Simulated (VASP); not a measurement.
# Al3GaN4 (P-42m) in VASP: notebook

The runs below take Al3GaN4 through single point, with PBEsol.

Program: VASP 6.6.1. These are calculated values, not measurements. Logs are shortened: lines on timing, memory, paths and dates and some standing lists are left out, and cuts for length are marked.

**1. The cell of the first run**

It takes space group P-42m (No. 111, tetragonal). The conventional cell has a = 4.073 Å, b = 4.073 Å, c = 4.886 Å, α = 90.00°, β = 90.00°, γ = 90.00°. Al (site symmetry -42m) has 4 N at 1.88 Å within 2.5 Å. Within 2.5 Å of Al (site symmetry 222) lie 4 N at 1.87 Å. Within 2.6 Å of Ga (site symmetry -42m) lie 4 N at 1.93 Å. Within 2.5 Å of N (site symmetry m) lie 3 Al at 1.87 to 1.88 Å and 1 Ga at 1.93 Å.

**2. Single point, PBEsol**

File INCAR:

```
PREC = Accurate
ENCUT = 600
EDIFF = 1E-6
ISMEAR = 0
SIGMA = 0.05
LREAL = F
LASPH = T
NELM = 120
ALGO = Normal
ISIF = 2
LWAVE = F
LCHARG = T
GGA = PS
LELF = T
LVHAR = T
NBANDS = 31
GGA_COMPAT = F
```

File KPOINTS:

```
Automatic mesh
0
Gamma
  6 6 6
```

File POSCAR:

```
Al3GaN4
1.0
    4.0726150986      0.0000000000      0.0000000000
    0.0000000000      4.0726150986      0.0000000000
    0.0000000000      0.0000000000      4.8855090723
Al Ga N
3 1 4
Direct
    0.5000000000      0.5000000000      0.0000000000
    0.5000000000      0.0000000000      0.5000000000
    0.0000000000      0.5000000000      0.5000000000
    0.0000000000      0.0000000000      0.0000000000
    0.7447140287      0.7447140287      0.2552859713
    0.7447140287      0.2552859713      0.7447140287
    0.2552859713      0.7447140287      0.7447140287
    0.2552859713      0.2552859713      0.2552859713
```

Potentials or basis: VASP PAW PBE potentials, release 64 (Al, Ga_d, N).

Started as:

```console
$ cat potpaw_PBE.64/Al/POTCAR potpaw_PBE.64/Ga_d/POTCAR potpaw_PBE.64/N/POTCAR > POTCAR
$ mpirun -np 1 vasp_std > vasp.out
```

OUTCAR:

```text
PREC = Accurate
   ENCUT = 600
   EDIFF = 1E-6
   ISMEAR = 0
   LREAL = F
   LASPH = T
   NELM = 120
   ISIF = 2
   GGA = PS

 ion  position               nearest neighbor table
   1  0.500  0.500  0.000-   5 1.88   6 1.88   7 1.88   8 1.88   4 2.88   4 2.88   4 2.88   4 2.88
                             3 3.18   2 3.18   3 3.18   2 3.18   3 3.18   2 3.18   3 3.18   2 3.18
   2  0.500  0.000  0.500-   5 1.87   6 1.87   7 1.87   8 1.87   3 2.88   3 2.88   3 2.88   3 2.88
                             1 3.18   1 3.18   1 3.18   1 3.18
   3  0.000  0.500  0.500-   5 1.87   6 1.87   7 1.87   8 1.87   2 2.88   2 2.88   2 2.88   2 2.88
                             1 3.18   1 3.18   1 3.18   1 3.18
   4  0.000  0.000  0.000-   5 1.93   6 1.93   7 1.93   8 1.93   1 2.88   1 2.88   1 2.88   1 2.88

   5  0.745  0.745  0.255-   2 1.87   3 1.87   1 1.88   4 1.93
   6  0.745  0.255  0.745-   2 1.87   3 1.87   1 1.88   4 1.93
   7  0.255  0.745  0.745-   2 1.87   3 1.87   1 1.88   4 1.93
   8  0.255  0.255  0.255-   2 1.87   3 1.87   1 1.88   4 1.93

  LATTYP: Found a simple tetragonal cell.
 ALAT       =     4.0726150986
 C/A-ratio  =     1.1996000000

  Lattice vectors:

 A1 = (   4.0726150986,   0.0000000000,   0.0000000000)
 A2 = (   0.0000000000,   4.0726150986,   0.0000000000)
 A3 = (   0.0000000000,   0.0000000000,   4.8855090723)

Analysis of symmetry for initial positions (statically):
=====================================================================
 Subroutine PRICEL returns:
 Original cell was already a primitive cell.

 Routine SETGRP: Setting up the symmetry group for a
 simple tetragonal supercell.

 Subroutine GETGRP returns: Found  8 space group operations
 (whereof  8 operations were pure point group operations)
 out of a pool of 16 trial point group operations.

The static configuration has the point symmetry D_2d.

Analysis of symmetry for dynamics (positions and initial velocities):
=====================================================================
 Subroutine PRICEL returns:
 Original cell was already a primitive cell.

 Routine SETGRP: Setting up the symmetry group for a
 simple tetragonal supercell.

 Subroutine GETGRP returns: Found  8 space group operations
 (whereof  8 operations were pure point group operations)
 out of a pool of 16 trial point group operations.

The dynamic configuration has the point symmetry D_2d.

 Subroutine INISYM returns: Found  8 space group operations
 (whereof  8 operations are pure point group operations),
 and found     1 'primitive' translations

----------------------------------------------------------------------------------------

                                     Primitive cell

  volume of cell :      81.0320

  direct lattice vectors                    reciprocal lattice vectors
     4.072615099  0.000000000  0.000000000     0.245542477  0.000000000  0.000000000
     0.000000000  4.072615099  0.000000000     0.000000000  0.245542477  0.000000000
     0.000000000  0.000000000  4.885509072     0.000000000  0.000000000  0.204686960

  length of vectors
     4.072615099  4.072615099  4.885509072     0.245542477  0.245542477  0.204686960

  position of ions in fractional coordinates (direct lattice)
     0.500000000  0.500000000  0.000000000
     0.500000000  0.000000000  0.500000000
     0.000000000  0.500000000  0.500000000
     0.000000000  0.000000000  0.000000000
     0.744714029  0.744714029  0.255285971
     0.744714029  0.255285971  0.744714029
     0.255285971  0.744714029  0.744714029
     0.255285971  0.255285971  0.255285971

  ion indices of the primitive-cell ions
   primitive index   ion index
                 1           1
                 2           2
                 3           3
                 4           4
                 5           5
                 6           6
                 7           7
                 8           8

----------------------------------------------------------------------------------------

 KPOINTS: Automatic mesh

Automatic generation of k-mesh.
 Grid dimensions read from file:
 generate k-points for:    6    6    6

 Generating k-lattice:

  Cartesian coordinates                     Fractional coordinates (reciprocal lattice)
     0.040923746  0.000000000  0.000000000     0.166666667  0.000000000  0.000000000
     0.000000000  0.040923746  0.000000000     0.000000000  0.166666667  0.000000000
     0.000000000  0.000000000  0.034114493     0.000000000  0.000000000  0.166666667

  Length of vectors
     0.040923746  0.040923746  0.034114493

  Shift w.r.t. Gamma in fractional coordinates (k-lattice)
     0.000000000  0.000000000  0.000000000

 Subroutine IBZKPT returns following result:
 ===========================================

 Found     40 irreducible k-points:

 Following reciprocal coordinates:
            Coordinates               Weight
  0.000000  0.000000  0.000000      1.000000
  0.166667  0.000000  0.000000      4.000000
  0.333333  0.000000  0.000000      4.000000
  0.500000  0.000000  0.000000      2.000000
  0.166667  0.166667  0.000000      4.000000
  0.333333  0.166667  0.000000      8.000000
[... 16 lines left out ...]
  0.333333  0.000000  0.333333      8.000000
  0.500000  0.000000  0.333333      4.000000
 [... further k-points ...]
   k-points           NKPTS =     40   k-points in BZ     NKDIM =     40   number of bands    NBANDS=     31
   number of dos      NEDOS =    301   number of ions     NIONS =      8
   total plane-waves  NPLWV =  51840
   dimension x,y,z NGX =    36 NGY =   36 NGZ =   40
   dimension x,y,z NGXF=    72 NGYF=   72 NGZF=   80
   ions per type =               3   1   4
   NGX,Y,Z   is equivalent  to a cutoff of  14.70, 14.70, 13.61 a.u.
   NGXF,Y,Z  is equivalent  to a cutoff of  29.39, 29.39, 27.22 a.u.
 SYSTEM =  unknown system
   PREC   = accura    normal or accurate (medium, high low for compatibility)
   ISTART =      0    job   : 0-new  1-cont  2-samecut
   ICHARG =      2    charge: 1-file 2-atom 10-const
   ISPIN  =      1    spin polarized calculation?
   LNONCOLLINEAR =      F non collinear calculations
   LSORBIT =      F    spin-orbit coupling
   LASPH  =      T    aspherical Exc in radial PAW
   ENCUT  =  600.0 eV  44.10 Ry    6.64 a.u.   8.13  8.13  9.76*2*pi/ulx,y,z
   NELM   =    120;   NELMIN=  2; NELMDL= -5     # of ELM steps
   EDIFF  = 0.1E-05   stopping-criterion for ELM
   LREAL  =      F    real-space projection
   EDIFFG = 0.1E-04   stopping-criterion for IOM
   NSW    =      0    number of steps for IOM
   IBRION =     -1    ionic relax: 0-MD 1-quasi-New 2-CG
   NFREE  =      0    steps in history (QN), initial steepest desc. (CG)
   ISIF   =      2    stress and relaxation
   ISYM   =      2    0-nonsym 1-usesym 2-fastsym
   POTIM  = 0.5000    time-step for ionic-motion
   TEBEG  =    0.0;   TEEND  =   0.0 temperature during run
   PSTRESS=    0.0 pullay stress
   NELECT =      42.0000    total number of electrons
   NUPDOWN=      -1.0000    fix difference up-down
   EMIN   =  10.00;   EMAX   =-10.00  energy-range for DOS
   EFERMI =   0.00;   METHOD = LEGACY
   ISMEAR =     0;   SIGMA  =   0.05  broadening in eV -4-tet -1-fermi 0-gaus
   EFERMI_NEDOS =   21; number of points for ismear=-14 and -15
   IALGO  =     38    algorithm
   IMIX   =      4    mixing-type and parameters
     AMIX     =   0.40;   BMIX     =  1.00
     AMIX_MAG =   1.60;   BMIX_MAG =  1.00
  volume/ion in A,a.u.               =      10.13        68.35
  Fermi-wavevector in a.u.,A,eV,Ry     =   1.315040  2.485066 23.528978  1.729331
  Thomas-Fermi vector in A             =   2.445251
   LORBIT       =      0    0 simple, 1 ext, 2 COOP (PROOUT), +10 PAW based schemes
   GGA     = PS    functional components
   LHFCALC =     F    Hartree Fock is set to
   AEXX    =    0.0000 exact exchange contribution
   IVDW    =     0    specifies the selected vdW correction
   LEPSILON=     F    determine dielectric tensor
   LRPA    =     F    only Hartree local field effects (RPA)
 non-spin polarized calculation
 Gauss-broadening in eV      SIGMA  =   0.05
  energy-cutoff  :      600.00
  volume of cell :       81.03
 maximum number of plane-waves:      2744
 NGX is ok and might be reduce to    36

 number of electron      42.0000002 magnetization

 Free energy of the ion-electron system (eV)
  ---------------------------------------------------
  ext. energy  EPLUGINS =         0.00000000
  ---------------------------------------------------
  free energy    TOTEN  =       -58.78770886 eV

  energy without entropy =      -58.78770886  energy(sigma->0) =      -58.78770886

 E-fermi :   7.0071     XC(G=0): -11.6115

 val. band max:        6.7970098481   @ k =   0.3333   0.3333   0.0000
 cond. band min:       9.4025618361   @ k =   0.0000   0.0000   0.0000
 fundamental gap:      2.6055519879
 Fermi energy:         7.0071433605

 k-point     1 :       0.0000    0.0000    0.0000
  band No.  band energies     occupation
      1      -9.2842      2.00000
      2      -7.4651      2.00000
      3      -7.2213      2.00000
      4      -7.2213      2.00000
      5      -6.5272      2.00000
      6      -6.4453      2.00000
[... 23 lines left out ...]
     30      18.4520      0.00000
     31      18.5022      0.00000

 k-point     2 :       0.1667    0.0000    0.0000
  band No.  band energies     occupation
      1      -9.1273      2.00000
      2      -7.4587      2.00000
      3      -7.2772      2.00000
      4      -7.2394      2.00000
      5      -6.5205      2.00000
      6      -6.4388      2.00000
[... 23 lines left out ...]
     30      17.7395      0.00000
     31      18.0676      0.00000

 k-point     3 :       0.3333    0.0000    0.0000
  band No.  band energies     occupation
      1      -8.6861      2.00000
      2      -7.5181      2.00000
      3      -7.4421      2.00000
      4      -7.2787      2.00000
      5      -6.5058      2.00000
      6      -6.4183      2.00000
[... 23 lines left out ...]
     30      17.2849      0.00000
     31      17.9279      0.00000

 k-point     4 :       0.5000    0.0000    0.0000
  band No.  band energies     occupation
      1      -8.1495      2.00000
      2      -7.9716      2.00000
      3      -7.4305      2.00000
      4      -7.3014      2.00000
      5      -6.4964      2.00000
      6      -6.3801      2.00000
[... 23 lines left out ...]
     30      17.2673      0.00000
     31      17.5322      0.00000

 k-point     5 :       0.1667    0.1667    0.0000
  band No.  band energies     occupation
      1      -8.9771      2.00000
      2      -7.4504      2.00000
      3      -7.3240      2.00000
      4      -7.2598      2.00000
      5      -6.5138      2.00000
      6      -6.4325      2.00000
[... 23 lines left out ...]
     30      17.7160      0.00000
     31      18.9279      0.00000
[... 542 lines left out ...]
     30      16.3289      0.00000
     31      16.5534      0.00000

 k-point    22 :       0.1667    0.0000    0.3333
  band No.  band energies     occupation
      1      -8.7215      2.00000
      2      -7.8329      2.00000
      3      -7.2885      2.00000
      4      -7.2416      2.00000
      5      -6.5182      2.00000
      6      -6.4330      2.00000
[... 23 lines left out ...]
     30      16.2527      0.00000
     31      17.4317      0.00000

 k-point    23 :       0.3333    0.0000    0.3333
  band No.  band energies     occupation
      1      -8.3477      2.00000
      2      -7.6806      2.00000
      3      -7.4676      2.00000
      4      -7.2739      2.00000
      5      -6.5027      2.00000
      6      -6.4115      2.00000
[... 23 lines left out ...]
     30      16.1243      0.00000
     31      17.5976      0.00000

 k-point    24 :       0.5000    0.0000    0.3333
  band No.  band energies     occupation
      1      -7.9610      2.00000
      2      -7.7401      2.00000
      3      -7.5805      2.00000
      4      -7.3122      2.00000
      5      -6.4926      2.00000
      6      -6.3781      2.00000
[... 23 lines left out ...]
     30      16.5970      0.00000
     31      17.0953      0.00000

 [... further k-points ...]

------------------------ aborting loop because EDIFF is reached ----------------------------------------

  FORCE on cell =-STRESS in cart. coord.  units (eV):
  Direction    XX          YY          ZZ          XY          YZ          ZX
  --------------------------------------------------------------------------------------
  -------------------------------------------------------------------------------------
  Total       11.2497338     11.2497338     -8.1974083      0.0000000      0.0000000      0.0000000
  in kB      222.4314889    222.4314889   -162.0804338      0.0000000      0.0000000      0.0000000
  external PRESSURE =      94.2608480 kB  Pullay stress =       0.0000000 kB

 VOLUME and BASIS-vectors are now :
 -----------------------------------------------------------------------------
  energy-cutoff  :      600.00
  volume of cell :       81.03
      direct lattice vectors                 reciprocal lattice vectors
     4.072615099  0.000000000  0.000000000     0.245542477  0.000000000  0.000000000
     0.000000000  4.072615099  0.000000000     0.000000000  0.245542477  0.000000000
     0.000000000  0.000000000  4.885509072     0.000000000  0.000000000  0.204686960

 POSITION                                       TOTAL-FORCE (eV/Angst)
 -----------------------------------------------------------------------------------
      2.03631      2.03631      0.00000         0.000000      0.000000      0.000000
      2.03631      0.00000      2.44275         0.000000      0.000000      0.000000
      0.00000      2.03631      2.44275         0.000000      0.000000      0.000000
      0.00000      0.00000      0.00000        -0.000000      0.000000      0.000000
      3.03293      3.03293      1.24720        -0.060131     -0.060131     -0.150995
      3.03293      1.03968      3.63831        -0.060131      0.060131      0.150995
      1.03968      3.03293      3.63831         0.060131     -0.060131      0.150995
      1.03968      1.03968      1.24720         0.060131      0.060131     -0.150995
 -----------------------------------------------------------------------------------
    total drift:                                0.000000      0.000000      0.000000

  FREE ENERGIE OF THE ION-ELECTRON SYSTEM (eV)
  ---------------------------------------------------
  free  energy   TOTEN  =       -58.7877088623 eV

  energy  without entropy=      -58.7877088623  energy(sigma->0) =      -58.78770886
```

Run time: 3 min. Hardware: 1 thread of Intel Xeon 8481C, shared host; peak memory 0.28 GiB.

What came out:

```yaml
Free_energy: -58.7877 eV
Pressure: 9.4 GPa
Largest_force: 0.173 eV/Å
Band_gap_on_the_k_mesh: 2.61 eV (least direct gap 2.75 eV)
```

Forces in eV/Å, atoms in the order of the input:
```
Al   0.000  0.000  0.000
Al   0.000  0.000  0.000
Al   0.000  0.000  0.000
Ga   0.000  0.000  0.000
N   -0.060 -0.060 -0.151
N   -0.060  0.060  0.151
N    0.060 -0.060  0.151
N    0.060  0.060 -0.151
```

Caveat: the stress differs along the axes, from -16 to 22 GPa; the PAW data sets were made with another functional, which shifts forces and pressure a little. A k mesh can miss the band edges.

**3. Single point, PBEsol**

This run uses another cell than the first one, of 10.70 Å³/atom.

File INCAR:

```
PREC = Accurate ; ENCUT = 600
EDIFF = 1E-6 ; ISMEAR = 0
SIGMA = 0.05 ; LREAL = F
LASPH = T ; NELM = 120
ALGO = Normal ; ISIF = 2
LWAVE = F ; LCHARG = T
GGA = PS ; LELF = T
LVHAR = T ; NBANDS = 31
GGA_COMPAT = F
```

File KPOINTS:

```
regular mesh
0
Gamma
  6 6 6
```

POSCAR, as its differences from that of step 2:

```diff
@@ -2,5 +2,5 @@
 1.0
-    4.0726150986      0.0000000000      0.0000000000
-    0.0000000000      4.0726150986      0.0000000000
-    0.0000000000      0.0000000000      4.8855090723
+    4.2324328358      0.0000000000      0.0000000000
+    0.0000000000      4.2324328358      0.0000000000
+    0.0000000000      0.0000000000      4.7784166716
 Al Ga N
```

Potentials or basis: VASP PAW PBE potentials, release 64 (Al, Ga_d, N).

Started as:

```console
$ cat potpaw_PBE.64/Al/POTCAR potpaw_PBE.64/Ga_d/POTCAR potpaw_PBE.64/N/POTCAR > POTCAR
$ mpirun -np 1 vasp_std > vasp.out
```

It took 3 min on 1 thread of Intel Xeon 8481C, shared host; peak memory 0.28 GiB.

It converged, with:

| Quantity | Value |
| --- | --- |
| Free energy | -59.5318 eV |
| Pressure | -1.2 GPa |
| Largest force | 0.114 eV/Å |
| Band gap on the k mesh | 2.88 eV (least direct gap 2.94 eV) |

Forces in eV/Å, atoms in the order of the input:
```
Al   0.000  0.000  0.000
Al   0.000  0.000  0.000
Al   0.000  0.000  0.000
Ga   0.000  0.000  0.000
N   -0.039 -0.039 -0.100
N   -0.039  0.039  0.100
N    0.039 -0.039  0.100
N    0.039  0.039 -0.100
```

Stress tensor (GPa, compression positive):
```
  6.09   0.00   0.00
  0.00   6.09   0.00
  0.00   0.00 -15.83
```

Levels at points of the mesh, in eV from the valence-band top:
| k point | band 17 | band 18 | band 19 | band 20 | band 21 | band 22 | band 23 | band 24 | band 25 | band 26 |
| --- | --- | --- | --- | --- | --- | --- | --- | --- | --- | --- |
| (0.00, 0.00, 0.00) | -1.59 | -1.59 | -0.70 | -0.05 | -0.05 | 2.88 | 2.88 | 3.06 | 3.56 | 6.29 |
| (0.50, 0.00, 0.00) | -2.74 | -1.82 | -1.61 | -1.48 | -1.29 | 5.30 | 5.41 | 6.13 | 6.22 | 7.85 |
| (0.50, 0.50, 0.00) | -3.32 | -0.53 | -0.31 | -0.23 | -0.23 | 7.08 | 7.30 | 7.30 | 7.83 | 7.98 |
| (0.00, 0.00, 0.50) | -3.19 | -1.01 | -1.01 | -0.75 | -0.75 | 5.10 | 5.12 | 5.12 | 5.18 | 8.00 |
| (0.50, 0.00, 0.50) | -2.59 | -1.42 | -1.26 | -1.12 | -1.04 | 6.50 | 7.07 | 7.10 | 7.18 | 7.36 |
| (0.50, 0.50, 0.50) | -1.30 | -0.47 | -0.35 | -0.18 | -0.18 | 4.72 | 5.97 | 5.99 | 5.99 | 9.13 |

Caveat: the stress differs along the axes, from -16 to 6 GPa; the PAW data sets were made with another functional, which shifts forces and pressure a little.
